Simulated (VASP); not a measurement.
CdTe: relaxation of the atoms with PBE

System: CdTe, a slab with vacuum.

```
Cd Te
1.0
     4.67919    0.00000    0.00000
     0.00000    6.61737    0.00000
     0.00000    0.00000   26.69797
Cd Te
6 6
Direct
  0.50000 0.50000 0.28092
  0.00000 0.00000 0.36855
  0.50000 0.50000 0.45618
  0.00000 0.00000 0.54382
  0.50000 0.50000 0.63145
  0.00000 0.00000 0.71908
  0.00000 0.75000 0.28092
  0.50000 0.25000 0.36855
  0.00000 0.75000 0.45618
  0.50000 0.25000 0.54382
  0.00000 0.75000 0.63145
  0.50000 0.25000 0.71908
```

```json
{
 "Program": "VASP 6.6.1",
 "Task": "relaxation of the atoms",
 "Functional": "PBE",
 "Potentials or basis": "VASP PAW PBE potentials, release 64 (Cd, Te)",
 "Cutoff": "520 eV",
 "k mesh": "8 × 5 × 1",
 "Occupations": "gaussian, width 0.05 eV",
 "Spin": "no spin polarisation",
 "Dipole correction": "yes",
 "Further INCAR settings": "ALGO = Normal; EDIFF = 1e-06; IBRION = 2; EDIFFG = -0.02; NSW = 80"
}
```

```yaml
Energy_gained_by_relaxing: 70.7 meV/atom
Ionic_steps: 18
Largest_force_after_relaxing: 0.016 eV/Å
Band_gap_on_the_k_mesh: 1.14 eV
```

Forces in eV/Å, atoms in the order of the input:
```
Cd   0.000  0.003  0.016
Cd   0.000  0.004 -0.007
Cd   0.000 -0.003 -0.014
Cd   0.000 -0.003  0.014
Cd   0.000  0.004  0.007
Cd   0.000  0.003 -0.016
Te   0.000 -0.007  0.008
Te   0.000  0.005  0.009
Te   0.000 -0.002  0.001
Te   0.000 -0.002 -0.001
Te   0.000  0.005 -0.009
Te   0.000 -0.007 -0.008
```

The path:
```tsv
step	energy change (eV)	largest force (eV/Å)	pressure (GPa)
1	0.0000	1.0057	-0.21
2	-0.1470	0.8647	-0.19
3	-0.4108	0.4960	-0.08
4	-0.3138	0.8692	0.07
5	-0.4533	0.6116	0.01
6	-0.6232	0.4571	-0.11
7	-0.7673	0.3736	-0.34
8	-0.8106	0.1580	-0.26
9	-0.8113	0.1205	-0.28
10	-0.8222	0.1007	-0.25
11	-0.8248	0.1139	-0.22
12	-0.8336	0.0719	-0.21
13	-0.8387	0.1110	-0.19
14	-0.8449	0.0433	-0.15
15	-0.8455	0.0575	-0.14
16	-0.8473	0.0432	-0.14
17	-0.8474	0.0535	-0.14
18	-0.8483	0.0163	-0.14
```

Final structure:
```
CELL_PARAMETERS angstrom
4.67919 0.00000 0.00000
0.00000 6.61737 0.00000
0.00000 0.00000 26.69797
ATOMIC_POSITIONS crystal
Cd 0.50000 0.55587 0.30205
Cd 0.00000 0.98079 0.36243
Cd 0.50000 0.48599 0.45920
Cd 0.00000 0.98599 0.54080
Cd 0.50000 0.48079 0.63757
Cd 0.00000 0.05587 0.69795
Te 0.00000 0.75626 0.27176
Te 0.50000 0.23318 0.37065
Te 0.00000 0.73792 0.45343
Te 0.50000 0.23792 0.54657
Te 0.00000 0.73318 0.62935
Te 0.50000 0.25626 0.72824
```

Levels at points of the mesh, in eV from the valence-band top:
```
           k point  band 52  band 53  band 54  band 55  band 56  band 57
(0.00, 0.00, 0.00)    -0.21    -0.13     0.00     1.14     1.88     2.39
(0.50, 0.00, 0.00)    -1.11    -0.76    -0.76     2.35     2.35     2.78
```

Wall time 30 min on 8 MPI ranks on Intel(R) Xeon(R) 6975P-C (Granite Rapids), on a shared host, peak memory 1.1 GiB a rank.

Caveat: spin-orbit coupling is left out, which moves the levels of the heavy elements.
